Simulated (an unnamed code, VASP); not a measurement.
# Two plane-wave programs on BaMo6

```
Ba Mo
1.0
     5.97521    0.00000    0.00000
     0.00000    5.97521    0.00000
     0.00000    0.00000    5.97521
Ba Mo
1 6
Cartesian
  0.0000 0.0000 0.0000
  1.0853 2.9876 2.9876
  2.9876 1.0853 2.9876
  4.8899 2.9876 2.9876
  2.9876 4.8899 2.9876
  2.9876 2.9876 1.0853
  2.9876 2.9876 4.8899
```

Change from the starting cell: species swapped into the LaB6 type (Pm-3m, No. 221).

Alike in both runs: functional PBE; k mesh 4 × 4 × 4; occupations gaussian, width 0.1 eV; no spin polarisation.

The unnamed code relaxed the structure, and its values are those at the end. VASP's run is a single point on that final structure, the one shown.

```csv
,VASP,unnamed code
version,VASP 6.6.1,unnamed code
potentials or method,"VASP PAW PBE potentials, release 64 (Ba_sv, Mo_sv)","scalar-relativistic, plane waves, PAW"
plane-wave cutoff (eV),520,420
valence electrons in the cell,94,94
```

|  | VASP | unnamed code | unnamed code less VASP |
| --- | --- | --- | --- |
| gap on the k mesh at the Fermi level (eV) | none | none | - |
| pressure (GPa) | 0.7 | 0.1 | -0.53 |
| rms of the force components (eV/Å) | 0.151 | 0.004 | -0.1469 |

A gap of «none» marks a metal or a gap that the smearing closes. One of these differences is far larger than is usual between the two programs; its cause wasn't traced. With one functional, cell and mesh, what is left measures potentials, basis and numerics.

Spin-orbit coupling is off throughout.

Time and hardware:

|  | unnamed code | VASP |
| --- | --- | --- |
| wall time | 86 s | not given |
| run on | 1 thread | 1 core |
| processor | Intel Xeon Platinum 8259CL (Skylake/Cascade Lake) | Intel Xeon Platinum 8259CL (Skylake/Cascade Lake) |
| launch command | `dft run input.yaml --threads 1 --pin off --max-ram 2048MiB --backend cpu --events-out ev --progress --plain --runs-dir out` | `mpirun -np 1 vasp_std > vasp.out` |

Each time is that of a single run on a host shared with other jobs, which can slow it. The unnamed code's time covers its whole relaxation, of 10 steps. The unnamed code was a development build. These times show the scale of the cost.
